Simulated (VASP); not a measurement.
A run of VASP 6.6.1 is set up as follows.

INCAR

```
SYSTEM = Rb
PREC     = Accurate       ! precision mode
ENCUT    = 520            ! plane-wave cutoff, eV
EDIFF    = 1E-7           ! SCF threshold, eV
ISMEAR   = 0              ! smearing method
SIGMA    = 0.15           ! smearing width, eV
LREAL    = .False.        ! projectors in reciprocal space
LASPH    = .True.         ! aspherical terms in the spheres
NELM     = 60             ! most SCF steps
ALGO     = Fast           ! electronic algorithm
ISIF     = 2              ! what is computed and relaxed
LWAVE    = .False.        ! write WAVECAR
LCHARG   = .True.         ! write CHGCAR
GGA      = PE             ! functional
LELF     = .True.         ! ELF
LVHAR    = .True.       
NBANDS   = 10             ! bands
```

Contents of KPOINTS:

```
regular mesh
0
Gamma
  12 12 12
  0 0 0
```

The input POSCAR:

```
Rb
1.0
   -2.8060000000      2.7779400000      2.7779400000
    2.8060000000     -2.8340600000      2.8340600000
    2.8060000000      2.8340600000     -2.8340600000
Rb
1
Direct
    0.0000000000      0.0000000000      0.0000000000
```

Potentials or basis: VASP PAW PBE potentials, release 64 (Rb_sv).

Launch:

```bash
$ cat potpaw_PBE.64/Rb_sv/POTCAR > POTCAR
$ mpirun -np 1 vasp_std > vasp.out
```

Question: Estimate the band gap on the k mesh.

Answer: Zero (an odd number of electrons rules out a gap without spin polarisation).

Question: What does it give for the pressure?

Answer: 0.1 GPa.

Caveat: the cell differs from its parent crystal (strain -0.0200 x Voigt [0, 0, 0, 1, 0, 0]).

Run time: the PBE single point behind this took 2.4 min on one MPI rank of AMD EPYC 9R45 (Zen 5). The host was shared, so the time is rough.
